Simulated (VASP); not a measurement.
## MgS: single point with r2SCAN

MgS:

```
CELL_PARAMETERS angstrom
3.64543 0.00000 0.00000
-1.82272 3.15704 0.00000
0.00000 0.00000 6.14736
ATOMIC_POSITIONS crystal
Mg 0.00000 0.00000 0.00000
Mg 0.00000 0.00000 0.50000
S 0.33333 0.66667 0.25000
S 0.66667 0.33333 0.75000
```

```
Program                : VASP 6.6.1
Task                   : single point
Functional             : r2SCAN
Potentials or basis    : VASP PAW PBE potentials, release 64 (Mg, S)
Cutoff                 : 660 eV
k mesh                 : 6 × 6 × 2
Occupations            : gaussian, width 0.01 eV
Spin                   : no spin polarisation
Dipole correction      : no
Further INCAR settings : ALGO = Normal; EDIFF = 1e-06; NBANDS = 16
```

```json
{
  "Pressure": "-0.4 GPa",
  "Band gap on the k mesh": "4.05 eV, indirect (least direct gap 4.41 eV)"
}
```

Stress tensor (GPa, compression positive):
```
-0.39  0.00  0.00
 0.00 -0.39  0.00
 0.00  0.00 -0.52
```

Levels at points of the mesh, in eV from the valence-band top:
```
           k point  band 4  band 5  band 6  band 7  band 8  band 9  band 10  band 11  band 12  band 13
(0.00, 0.00, 0.00)   -0.51   -0.51   -0.25    0.00    0.00    4.41     5.30     7.38     8.45     8.45
(0.50, 0.00, 0.00)   -3.68   -2.91   -1.71   -1.63   -0.64    4.61     5.02     5.58     7.53     8.82
(0.00, 0.00, 0.50)   -3.01   -0.26   -0.26   -0.26   -0.26    5.55     5.55     8.16     8.16     8.16
(0.50, 0.00, 0.50)   -4.59   -1.56   -1.56   -1.19   -1.19    4.64     4.64     5.85     5.85     9.61
```

Run time: 99 s on 1 thread of Intel(R) Xeon(R) Platinum 8375C CPU @ 2.90GHz (Ice Lake), with other jobs on the host, peak memory 0.25 GiB.

Caveat: the k points lie up to 0.51 Å⁻¹ apart; the PAW data sets were made with another functional, which shifts forces and pressure a little. A k mesh can miss the band edges.
